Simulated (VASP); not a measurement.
**ScAl3N4: single point with PBE**

Crystal: ScAl3N4.

```xyz
8
Lattice="5.8230 -1.6130 -0.0974 5.8230 1.6130 -0.0974 -2.6371 0.0000 4.9731" Properties=species:S:1:pos:R:3 pbc="T T T"
Al   -0.8919    0.0000    1.6253
Al    0.5209    0.0000    4.5040
Al    3.6620    0.0000    4.0871
N     9.0985    0.0000    0.4572
N    -1.2235    0.0000    3.5771
N     1.9467    0.0000    3.2864
N     5.8434    0.0000    0.9927
Sc    7.6856    0.0000    1.9725
```

| Quantity | Value |
| --- | --- |
| Program | VASP 6.6.1 |
| Task | single point |
| Functional | PBE |
| Potentials or basis | VASP PAW PBE potentials, release 64 (Al, N, Sc_sv) |
| Cutoff | 600 eV |
| k mesh | 8 × 8 × 6 |
| Occupations | fermi-dirac, width 0.02 eV |
| Spin | no spin polarisation |
| Dipole correction | no |
| Further INCAR settings | ALGO = Normal; EDIFF = 1e-06; NBANDS = 30 |

```yaml
Pressure: 0.0 GPa
Largest_force: 0.087 eV/Å
Band_gap_on_the_k_mesh: 3.59 eV (least direct gap 3.71 eV)
```

Forces on the atoms (eV/Å):
```
Al  -0.002  0.000 -0.003
Al   0.000  0.000  0.000
Al  -0.002  0.000 -0.002
N    0.044  0.000 -0.046
N    0.005  0.000  0.003
N    0.008  0.000  0.087
N   -0.054  0.000 -0.026
Sc   0.001  0.000 -0.014
```

Levels at points of the mesh, in eV from the valence-band top:
```
           k point  band 18  band 19  band 20  band 21  band 22  band 23
(0.00, 0.00, 0.00)    -0.46    -0.37    -0.12     3.59     4.48     4.85
(0.50, 0.00, 0.00)    -0.87    -0.35    -0.20     4.38     4.69     5.06
(0.50, 0.50, 0.00)    -0.66    -0.43    -0.34     4.39     4.65     5.45
(0.00, 0.00, 0.50)    -0.87    -0.12    -0.02     4.70     5.14     5.55
(0.50, 0.00, 0.50)    -0.90    -0.24    -0.01     4.24     4.45     4.93
(0.50, 0.50, 0.50)    -0.63    -0.33    -0.24     4.56     5.41     5.61
```

It took 13 min on 1 thread of Oxide Virtual Turin-like Processor, with other jobs on the host, peak memory 0.53 GiB.

A k mesh can miss the band edges.
